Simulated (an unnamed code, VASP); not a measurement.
## TiTe2 in VASP and in the unnamed code

```xyz
6
Lattice="6.7558 0.0000 0.0000 0.0000 6.7558 0.0000 0.0000 0.0000 3.7685" Properties=species:S:1:pos:R:3 pbc="T T T"
Ti    0.0000    0.0000    0.0000
Ti    3.3779    3.3779    1.8842
Te    1.3778    5.3780    1.8842
Te    2.0001    2.0001    0.0000
Te    4.7557    4.7557    0.0000
Te    5.3780    1.3778    1.8842
```

Alike in both runs: functional PBE; k mesh 6 × 6 × 10; occupations gaussian, width 0.1 eV; no spin polarisation.

The unnamed code relaxed the structure, and its values are those at the end. VASP's run is a single point on that final structure, the one shown.

|  | VASP | unnamed code |
| --- | --- | --- |
| version | VASP 6.6.1 | unnamed code |
| potentials or method | VASP PAW PBE potentials, release 64 (Ti_sv, Te) | scalar-relativistic, plane waves, PAW |
| plane-wave cutoff (eV) | 520 | 420 |
| valence electrons in the cell | 48 | 88 |

```tsv
	VASP	unnamed code	unnamed code less VASP
gap on the k mesh at the Fermi level (eV)	none	none	-
pressure (GPa)	-0.1	0.0	+0.08
```

A gap of «none» marks a metal or a gap that the smearing closes. The functional is the same, so the differences come from potentials, cutoffs and numerics. VASP's potentials hold 48 valence electrons a cell and the unnamed code's 88, so a difference there can come from the potentials and not from the codes.

Spin-orbit coupling is off throughout.

Cost of the runs:

- unnamed code: 182 s of wall time on 1 thread of an Arm Neoverse V2, started by `dft run input.yaml --threads 1 --pin off --max-ram 2560MiB --backend cpu --events-out ev --progress --plain --runs-dir out`.

Each run was timed once on a shared host, so it is rough. The unnamed code's time covers its whole relaxation, of 5 steps. The unnamed code was a development build.
